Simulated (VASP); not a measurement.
Runs of VASP 6.6.1 on CoSi. The structure is that of space group P4/mmm (No. 123), or close to it. The cells are those of the table. 

```csv
task,level,cell,cutoff (eV),gap on the mesh (eV),pressure (GPa),relaxed volume (Å³/atom)
single point,r2SCAN,"a = 2.617, b = 2.617, c = 3.136 Å, 2 atoms",520,none,(a),-
relaxation of cell and atoms,PBE,"relaxed from a = 2.617, b = 2.617, c = 3.136 Å, 2 atoms",600,none,0.1,10.73
relaxation of cell and atoms,PBE,"relaxed from a = 2.631, b = 2.631, c = 3.096 Å, 2 atoms",600,none,0.0,10.73
single point,PBE,"a = 2.617, b = 2.617, c = 3.136 Å, 2 atoms",520,none,-0.1,-
```

Alike in all rows: potentials or basis VASP PAW PBE potentials, release 64 (Co, Si); no spin polarisation; k mesh 16 × 16 × 14; smearing gaussian 0.1 eV.

**Question.** Estimate the missing entries.

**Answer.** (a) -8.5.

Caveats: the run has no spin polarisation; the cell stands under tension (at least some runs); the PAW data sets were made with another functional, which shifts forces and pressure a little (at least some runs).

A gap of «none» marks levels without a gap at the run's occupations.

Wall times with 2 atoms in the input: PBE single point, 82 s; r2SCAN single point, 4.3 min; PBE cell relaxation (2 runs), 2.7 to 6.6 min each. They ran on one MPI rank of Intel Xeon 8259CL. Launch command: `mpirun -np 1 vasp_std > vasp.out`. This isn't a like-for-like benchmark. The hosts were shared, so the times are rough.
